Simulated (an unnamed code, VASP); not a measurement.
**Two plane-wave programs on SiO2**

File POSCAR:

```
SiO2
1.0
   -2.4731478958      2.4731478958      3.6568456644
    2.4731478958     -2.4731478958      3.6568456644
    2.4731478958      2.4731478958     -3.6568456644
Si O
2 4
Direct
    0.0000000000      0.0000000000      0.0000000000
    0.7500000000      0.2500000000      0.5000000000
    0.3750000000      0.2231326432      0.3481326432
    0.9731326432      0.6250000000      0.8481326432
    0.7768673568      0.1250000000      0.1518673568
    0.8750000000      0.0268673568      0.6518673568
```

File INCAR.step1:

```
SYSTEM = SiO2
PREC = Accurate
ENCUT = 520
EDIFF = 1E-5
ISMEAR = 0
SIGMA = 0.01
LREAL = .FALSE.
LASPH = .TRUE.
NELM = 60
ALGO = Normal
ISIF = 2
LWAVE = .TRUE.
NBANDS = 25
GGA = PE
```

Contents of INCAR.step2:

```
SYSTEM = SiO2
PREC = Accurate
ENCUT = 520
EDIFF = 1E-6
ISMEAR = 0
SIGMA = 0.01
LREAL = .FALSE.
LASPH = .TRUE.
NELM = 60
ALGO = Normal
ISIF = 2
LWAVE = .FALSE.
LCHARG = .TRUE.
GGA = PE
LHFCALC = .TRUE.
HFSCREEN = 0.2079
PRECFOCK = Fast
LELF = .TRUE.
LVHAR = .TRUE.
NBANDS = 25
ISTART = 1
```

File KPOINTS:

```
Automatic mesh
0
G
  4 4 4
  0 0 0
```

Input for the unnamed code:

```yaml
crystal:
  lattice:
    - [-2.4731478958, 2.4731478958, 3.6568456644]
    - [2.4731478958, -2.4731478958, 3.6568456644]
    - [2.4731478958, 2.4731478958, -3.6568456644]
  atoms:
    - { symbol: Si, position: [0.0, 0.0, 0.0] }
    - { symbol: Si, position: [0.75, 0.25, 0.5] }
    - { symbol: O, position: [0.375, 0.2231326432, 0.3481326432] }
    - { symbol: O, position: [0.9731326432, 0.625, 0.8481326432] }
    - { symbol: O, position: [0.7768673568, 0.125, 0.1518673568] }
    - { symbol: O, position: [0.875, 0.0268673568, 0.6518673568] }
kpoints:
  mp_grid: { grid: [4, 4, 4] }
  band_path:
    path:
      - [0.0, 0.0, 0.0]
      - [0.0, 0.0, 0.5]
      - [0.25, 0.25, 0.25]
      - [0.0, 0.5, 0.0]
      - [0.5, 0.5, -0.5]
      - [0.3643475653, 0.6356524347, -0.3643475653]
      - [-0.3643475653, 0.3643475653, 0.3643475653]
      - [-0.2286951306, 0.2286951306, 0.5]
      - [0.5, 0.5, -0.2286951306]
    npoints: 1
hamiltonian:
  xc: hse06
scf:
  occupations: { method: fixed }
  n_extra_bands: 5
output:
  forces: true
  stress: true
  eigenvalues: true
```

Alike in both runs: task single point; functional HSE06; k mesh 4 × 4 × 4; no spin polarisation.

```csv
,VASP,unnamed code
version,VASP 6.6.1,unnamed code
potentials or method,"VASP PAW PBE potentials, release 64 (Si, O)","plane waves, PAW"
plane-wave cutoff (eV),520,420
occupations,"gaussian, width 0.01 eV",fixed
valence electrons in the cell,32,32
```

VASP gave:

```
gap on the k mesh at the Fermi level (eV)                     : 7.72
pressure (GPa)                                                : -0.1
traceless stress, the component that is largest in VASP (GPa) : 0.05
rms of the force components (eV/Å)                            : 0.037
```

Problem. Estimate the unnamed code's values.

Solution. gap on the k mesh at the Fermi level (eV): 7.72; pressure (GPa): 0.0; traceless stress, the component that is largest in VASP (GPa): 0.01; rms of the force components (eV/Å): 0.029.

Atom by atom the forces differ by 0.008 eV/Å (rms over components). The unnamed code's warnings: stress exchange threshold loose, stress scf threshold loose.

The k mesh is coarse, so the values compare programs but aren't converged.

Run times:

|  | unnamed code | VASP |
| --- | --- | --- |
| wall time | 37 s | not given |
| run on | 4 threads | 1 core |
| processor | Arm Neoverse V1 | virtual AMD Turin |
| launch command | `dft run input.yaml --threads 4 --pin off --max-ram 6451MiB --backend cpu --events-out ev --progress --plain --runs-dir out` | `mpirun -np 1 vasp_std > vasp.out` |

Each run was timed once on a shared host, so it is rough. A time includes anything else that the run computed. The unnamed code was a development build. These times show the scale of the cost.
